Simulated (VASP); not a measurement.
# MgSe (Fm-3m) in VASP: G0W0 quasiparticle levels with PBE

Aim: the G0W0 quasiparticle levels of MgSe with PBE.

All numbers are computed with VASP 6.6.1; they aren't measurements. Logs are shortened: lines on timing, memory, paths and dates and some standing lists are left out, and cuts for length are marked.

### 1 The cell of the first run

The structure is cubic, space group Fm-3m (No. 225). The conventional cell has a = 5.473 Å, b = 5.473 Å, c = 5.473 Å, α = 90.00°, β = 90.00°, γ = 90.00°. Within 3.6 Å of Mg (site symmetry m-3m) lie 6 Se at 2.74 Å. Se (site symmetry m-3m) has 6 Mg at 2.74 Å within 3.6 Å.

### 2 G0W0 quasiparticle levels, PBE

File POSCAR:

```
MgSe
1.0
    0.0000000000      2.7362693762      2.7362693762
    2.7362693762      0.0000000000      2.7362693762
    2.7362693762      2.7362693762      0.0000000000
Mg Se
1 1
Direct
    0.0000000000      0.0000000000      0.0000000000
    0.5000000000      0.5000000000      0.5000000000
```

File INCAR.step1:

```
SYSTEM = MgSe
PREC = Accurate
ENCUT = 500
EDIFF = 1E-8
ISMEAR = 0
SIGMA = 0.01
LREAL = .False.
LASPH = .True.
NELM = 60
ALGO = Normal
LWAVE = .True.
LCHARG = .False.
GGA = PE
```

File INCAR.step2:

```
SYSTEM = MgSe
PREC = Accurate
ENCUT = 500
EDIFF = 1E-8
ISMEAR = 0
SIGMA = 0.01
LREAL = .False.
LASPH = .True.
NELM = 1
ALGO = Exact
LWAVE = .True.
LCHARG = .False.
GGA = PE
NBANDS = 58
LOPTICS = .True.
ISTART = 1
```

File INCAR.step3:

```
SYSTEM = MgSe
PREC = Accurate
ENCUT = 500
EDIFF = 1E-8
ISMEAR = 0
SIGMA = 0.01
LREAL = .False.
LASPH = .True.
ALGO = EVGW0
LWAVE = .False.
LCHARG = .False.
GGA = PE
NELMGW = 1
NBANDS = 58
ENCUTGW = 150.0
NOMEGA = 48
PRECFOCK = Fast
ISTART = 1
NBANDSGW = 12
```

File KPOINTS:

```
Automatic mesh
0
Gamma
  8 8 8
  0 0 0
```

Potentials or basis: VASP PAW PBE potentials, release 64 (Mg_GW, Se_GW).

On the command line:

```
$ cat potpaw_PBE.64/Mg_GW/POTCAR potpaw_PBE.64/Se_GW/POTCAR > POTCAR
$ cp INCAR.step1 INCAR
$ mpirun -np 1 vasp_std > vasp.out
$ cp INCAR.step2 INCAR
$ mpirun -np 1 vasp_std > vasp.out
$ cp INCAR.step3 INCAR
$ mpirun -np 1 vasp_std > vasp.out
```

OUTCAR:

```text
SYSTEM = MgSe
   PREC = Accurate
   ENCUT = 500
   EDIFF = 1E-8
   ISMEAR = 0
   LREAL = .False.
   LASPH = .True.
   GGA = PE
   NELMGW = 1
   ENCUTGW = 150.0
   PRECFOCK = Fast
   ISTART = 1

 ion  position               nearest neighbor table
   1  0.000  0.000  0.000-
   2  0.500  0.500  0.500-

  LATTYP: Found a face centered cubic cell.
 ALAT       =     5.4725387524

  Lattice vectors:

 A1 = (   0.0000000000,   2.7362693762,   2.7362693762)
 A2 = (   2.7362693762,   0.0000000000,   2.7362693762)
 A3 = (   2.7362693762,   2.7362693762,   0.0000000000)

Analysis of symmetry for initial positions (statically):
=====================================================================
 Subroutine PRICEL returns:
 Original cell was already a primitive cell.

 Routine SETGRP: Setting up the symmetry group for a
 face centered cubic supercell.

 Subroutine GETGRP returns: Found 48 space group operations
 (whereof 48 operations were pure point group operations)
 out of a pool of 48 trial point group operations.

The static configuration has the point symmetry O_h .

Analysis of symmetry for dynamics (positions and initial velocities):
=====================================================================
 Subroutine PRICEL returns:
 Original cell was already a primitive cell.

 Routine SETGRP: Setting up the symmetry group for a
 face centered cubic supercell.

 Subroutine GETGRP returns: Found 48 space group operations
 (whereof 48 operations were pure point group operations)
 out of a pool of 48 trial point group operations.

The dynamic configuration has the point symmetry O_h .

 Subroutine INISYM returns: Found 48 space group operations
 (whereof 48 operations are pure point group operations),
 and found     1 'primitive' translations

----------------------------------------------------------------------------------------

                                     Primitive cell

  volume of cell :      40.9738

  direct lattice vectors                    reciprocal lattice vectors
     0.000000000  2.736269376  2.736269376    -0.182730547  0.182730547  0.182730547
     2.736269376  0.000000000  2.736269376     0.182730547 -0.182730547  0.182730547
     2.736269376  2.736269376  0.000000000     0.182730547  0.182730547 -0.182730547

  length of vectors
     3.869669262  3.869669262  3.869669262     0.316498592  0.316498592  0.316498592

  position of ions in fractional coordinates (direct lattice)
     0.000000000  0.000000000  0.000000000
     0.500000000  0.500000000  0.500000000

  ion indices of the primitive-cell ions
   primitive index   ion index
                 1           1
                 2           2

----------------------------------------------------------------------------------------

 KPOINTS: Automatic mesh

Automatic generation of k-mesh.
 Grid dimensions read from file:
 generate k-points for:    8    8    8

 Generating k-lattice:

  Cartesian coordinates                     Fractional coordinates (reciprocal lattice)
    -0.022841318  0.022841318  0.022841318     0.125000000  0.000000000  0.000000000
     0.022841318 -0.022841318  0.022841318     0.000000000  0.125000000  0.000000000
     0.022841318  0.022841318 -0.022841318     0.000000000  0.000000000  0.125000000

  Length of vectors
     0.039562324  0.039562324  0.039562324

  Shift w.r.t. Gamma in fractional coordinates (k-lattice)
     0.000000000  0.000000000  0.000000000

 Subroutine IBZKPT returns following result:
 ===========================================

 Found     29 irreducible k-points:

 Following reciprocal coordinates:
            Coordinates               Weight
  0.000000  0.000000  0.000000      1.000000
  0.125000  0.000000  0.000000      8.000000
  0.250000  0.000000  0.000000      8.000000
  0.375000  0.000000  0.000000      8.000000
  0.500000  0.000000  0.000000      4.000000
  0.125000  0.125000  0.000000      6.000000
[... 16 lines left out ...]
  0.500000  0.250000  0.125000     48.000000
 -0.375000  0.250000  0.125000     24.000000
 [... further k-points ...]
   k-points           NKPTS =     29   k-points in BZ     NKDIM =    512   number of bands    NBANDS=     58
   number of dos      NEDOS =    301   number of ions     NIONS =      2
   total plane-waves  NPLWV =  21952
   dimension x,y,z NGX =    28 NGY =   28 NGZ =   28
   dimension x,y,z NGXF=    56 NGYF=   56 NGZF=   56
   ions per type =               1   1
   NGX,Y,Z   is equivalent  to a cutoff of  12.03, 12.03, 12.03 a.u.
   NGXF,Y,Z  is equivalent  to a cutoff of  24.06, 24.06, 24.06 a.u.
 SYSTEM =  MgSe
   PREC   = accura    normal or accurate (medium, high low for compatibility)
   ISTART =      1    job   : 0-new  1-cont  2-samecut
   ICHARG =      0    charge: 1-file 2-atom 10-const
   ISPIN  =      1    spin polarized calculation?
   LNONCOLLINEAR =      F non collinear calculations
   LSORBIT =      F    spin-orbit coupling
   LASPH  =      T    aspherical Exc in radial PAW
   ENCUT  =  500.0 eV  36.75 Ry    6.06 a.u.   7.06  7.06  7.06*2*pi/ulx,y,z
   NELM   =     60;   NELMIN=  2; NELMDL=  0     # of ELM steps
   EDIFF  = 0.1E-07   stopping-criterion for ELM
   LREAL  =      F    real-space projection
   EDIFFG = 0.1E-06   stopping-criterion for IOM
   NSW    =      0    number of steps for IOM
   IBRION =     -1    ionic relax: 0-MD 1-quasi-New 2-CG
   NFREE  =      0    steps in history (QN), initial steepest desc. (CG)
   ISIF   =      0    stress and relaxation
   ISYM   =      3    0-nonsym 1-usesym 2-fastsym
   POTIM  = 0.5000    time-step for ionic-motion
   TEBEG  =    0.0;   TEEND  =   0.0 temperature during run
   PSTRESS=    0.0 pullay stress
   NELECT =       8.0000    total number of electrons
   NUPDOWN=      -1.0000    fix difference up-down
   EMIN   =  10.00;   EMAX   =-10.00  energy-range for DOS
   EFERMI =   0.00;   METHOD = LEGACY
   ISMEAR =     0;   SIGMA  =   0.01  broadening in eV -4-tet -1-fermi 0-gaus
   EFERMI_NEDOS =   21; number of points for ismear=-14 and -15
   IALGO  =     38    algorithm
   IMIX   =      4    mixing-type and parameters
     AMIX     =   0.40;   BMIX     =  1.00
     AMIX_MAG =   1.60;   BMIX_MAG =  1.00
  volume/ion in A,a.u.               =      20.49       138.25
  Fermi-wavevector in a.u.,A,eV,Ry     =   0.949735  1.794740 12.272420  0.901997
  Thomas-Fermi vector in A             =   2.078046
   LORBIT       =      0    0 simple, 1 ext, 2 COOP (PROOUT), +10 PAW based schemes
   GGA     = PE    functional components
   LHFCALC =     T    Hartree Fock is set to
   PRECFOCK=fast      Normal, Fast or Accurate (Low or Medium for compatibility)
   ENCUT4O =  -1.0   cutoff for four orbital integrals eV
   NKREDX  =     1    reduce k-point grid by
   NKREDY  =     1    reduce k-point grid by
   NKREDZ  =     1    reduce k-point grid by
   AEXX    =    1.0000 exact exchange contribution
   HFSCREEN=    0.0000 screening length (either q_TF or 0.3 A-1)
   HFSCREENC=   0.0000 screening length for correlation (either q_TF or 0.3 A-1)
   ENCUTFOCK=  -1.0 apply spherical cutoff to Coloumb kernel
   IVDW    =     0    specifies the selected vdW correction
   LEPSILON=     F    determine dielectric tensor
   LRPA    =     F    only Hartree local field effects (RPA)
   LRPAFORCE           =     F    calculate RPA forces
   ENCUTGW             = 150.0    cutoff for response function in eV
   ENCUTGWSOFT         = 120.0    soft cutoff for Coulomb kernel in GW response function in eV
   ENCUTLF             =  -1.0    cutoff for local field effects
   NELMGW              =     1    number of iterations in solving QP/BSE equation
   NELMHF              =     1    number of iterations in the inner HF iteration
   NKREDLFX            =     1    NKREDLFY  =   1   NKREDLFZ  =   1
 non-spin polarized calculation
 Gauss-broadening in eV      SIGMA  =   0.01
  energy-cutoff  :      500.00
  volume of cell :       40.97
 maximum number of plane-waves:      1056
  NGX = 16; NGY = 16; NGZ = 16
   NGX = 15   NGY = 15   NGZ = 15
 maximum number of plane-waves:       176

 QP shifts <psi_nk| G(iteration)W_0 |psi_nk>: iteration 1
 for sc-GW calculations column KS-energies equals QP-energies in previous step
 and V_xc(KS)=  KS-energies - (<T + V_ion + V_H > + <T+V_H+V_ion>^1  + <V_x>^1)

 k-point   1 :       0.0000    0.0000    0.0000
  band No.  KS-energies  QP-energies   sigma(KS)   V_xc(KS)     V^pw_x(r,r')   Z            occupation Imag(sigma)

      1      -9.7531     -10.3746     -12.9427     -12.0352     -19.6918       0.6849       2.0000       1.3247
      2       3.1283       2.5089     -12.9317     -12.1292     -14.5781       0.7718       2.0000       0.0512
      3       3.1283       2.5089     -12.9317     -12.1292     -14.5781       0.7718       2.0000       0.0512
      4       3.1283       2.5089     -12.9317     -12.1292     -14.5781       0.7718       2.0000       0.0512
      5       5.6314       6.3083      -8.6244      -9.4720      -5.3728       0.7986       0.0000      -0.0607
      6      10.5445      10.9892      -7.9769      -8.5457      -3.8421       0.7818       0.0000      -0.1045
      7      10.5445      10.9892      -7.9769      -8.5457      -3.8421       0.7818       0.0000      -0.1045
      8      10.5445      10.9892      -7.9769      -8.5457      -3.8421       0.7818       0.0000      -0.1045
      9      13.0772      13.6463      -8.6405      -9.3870      -4.0354       0.7623       0.0000      -0.2070
     10      13.0772      13.6463      -8.6405      -9.3870      -4.0354       0.7623       0.0000      -0.2070
     11      14.0937      14.1882      -7.0202      -7.1461      -1.8602       0.7505       0.0000      -0.2632
     12      14.2630      14.7498      -7.6469      -8.3062      -2.1705       0.7383       0.0000      -0.3740

 k-point   2 :       0.1250    0.0000    0.0000
  band No.  KS-energies  QP-energies   sigma(KS)   V_xc(KS)     V^pw_x(r,r')   Z            occupation Imag(sigma)

      1      -9.6229     -10.2294     -12.9816     -12.0997     -19.7001       0.6877       2.0000       1.3065
      2       1.9157       1.2854     -12.1065     -11.2810     -13.8826       0.7635       2.0000       0.0612
      3       3.0298       2.4013     -12.8853     -12.0687     -14.5584       0.7697       2.0000       0.0521
      4       3.0298       2.4013     -12.8853     -12.0687     -14.5584       0.7697       2.0000       0.0521
      5       6.6032       7.2480      -9.0551      -9.8694      -5.7361       0.7919       0.0000      -0.0644
      6      10.2229      10.6635      -8.1446      -8.7108      -4.0193       0.7781       0.0000      -0.1041
      7      10.7619      11.2238      -8.0662      -8.6610      -3.8614       0.7765       0.0000      -0.1139
      8      10.7619      11.2238      -8.0662      -8.6610      -3.8614       0.7765       0.0000      -0.1139
      9      12.0601      12.5867      -8.1559      -8.8487      -3.5275       0.7601       0.0000      -0.1883
     10      12.0601      12.5867      -8.1559      -8.8487      -3.5275       0.7601       0.0000      -0.1883
     11      13.8147      14.2378      -7.5228      -8.0912      -2.1244       0.7445       0.0000      -0.3597
     12      15.5291      15.6876      -7.3199      -7.5296      -1.9970       0.7559       0.0000      -0.3805
[... 324 lines left out ...]
      1      -8.6561      -9.1399     -13.4169     -12.7190     -19.8787       0.6932       2.0000       1.1284
      2      -0.8907      -1.6864     -11.2875     -10.1866     -14.1465       0.7228       2.0000       0.1486
      3       1.0780       0.3032     -11.8927     -10.8628     -14.0534       0.7523       2.0000       0.0785
      4       2.1088       1.4100     -12.3682     -11.4524     -14.2309       0.7630       2.0000       0.0608
      5       7.8573       8.4237      -8.2674      -8.9929      -4.4962       0.7806       0.0000      -0.0841
      6       8.8081       9.3194      -8.3269      -8.9807      -4.3986       0.7821       0.0000      -0.0899
      7      10.3381      10.8289      -8.4267      -9.0643      -4.1855       0.7698       0.0000      -0.1189
      8      11.3824      11.9945      -8.7212      -9.5291      -4.1773       0.7578       0.0000      -0.1678
      9      13.9480      14.4948      -8.6172      -9.3469      -3.4797       0.7494       0.0000      -0.3198
     10      15.7536      16.1332      -7.6983      -8.1996      -2.2603       0.7571       0.0000      -0.4637
     11      16.5028      16.9174      -8.0107      -8.5597      -2.4513       0.7552       0.0000      -0.5256
     12      18.4343      19.0126      -9.2682     -10.0306      -3.6210       0.7585       0.0000      -0.6667

 k-point  24 :      -0.3750    0.2500    0.1250
  band No.  KS-energies  QP-energies   sigma(KS)   V_xc(KS)     V^pw_x(r,r')   Z            occupation Imag(sigma)

      1      -8.4936      -8.9570     -13.5277     -12.8584     -19.9396       0.6923       2.0000       1.0927
      2      -1.2452      -2.0668     -11.1223      -9.9797     -14.1344       0.7191       2.0000       0.1708
      3       0.9371       0.1613     -11.8542     -10.8194     -14.0534       0.7497       2.0000       0.0815
      4       1.9349       1.2255     -12.2750     -11.3434     -14.1770       0.7614       2.0000       0.0630
      5       7.8392       8.3945      -8.2803      -8.9909      -4.5325       0.7815       0.0000      -0.0832
      6       8.5207       9.0238      -8.2797      -8.9216      -4.4047       0.7837       0.0000      -0.0862
      7      10.8413      11.4167      -8.6106      -9.3666      -4.2226       0.7612       0.0000      -0.1428
      8      12.1433      12.7171      -9.1195      -9.8807      -4.4568       0.7538       0.0000      -0.1896
      9      14.1432      14.5722      -7.9200      -8.4876      -2.7839       0.7559       0.0000      -0.3163
     10      14.7762      15.2876      -7.9504      -8.6321      -2.4936       0.7500       0.0000      -0.4383
     11      17.1764      17.5068      -7.9485      -8.3858      -2.3153       0.7556       0.0000      -0.5708
     12      18.1955      18.7605      -9.0357      -9.7769      -3.5244       0.7623       0.0000      -0.6039

 [... further k-points ...]
```

It took 13 min on 1 thread of Intel Xeon Platinum 8488C (Sapphire Rapids), shared host; peak memory 0.97 GiB.

Results:

* Quasiparticle gap: 2.92 eV
* Least direct quasiparticle gap: 3.80 eV
* Band gap of the starting levels on the mesh: 1.78 eV
* Least direct gap of the starting levels on the mesh: 2.50 eV

Caveat: bands, screening cutoff and mesh are small and nothing is extrapolated, so the quasiparticle values aren't converged.
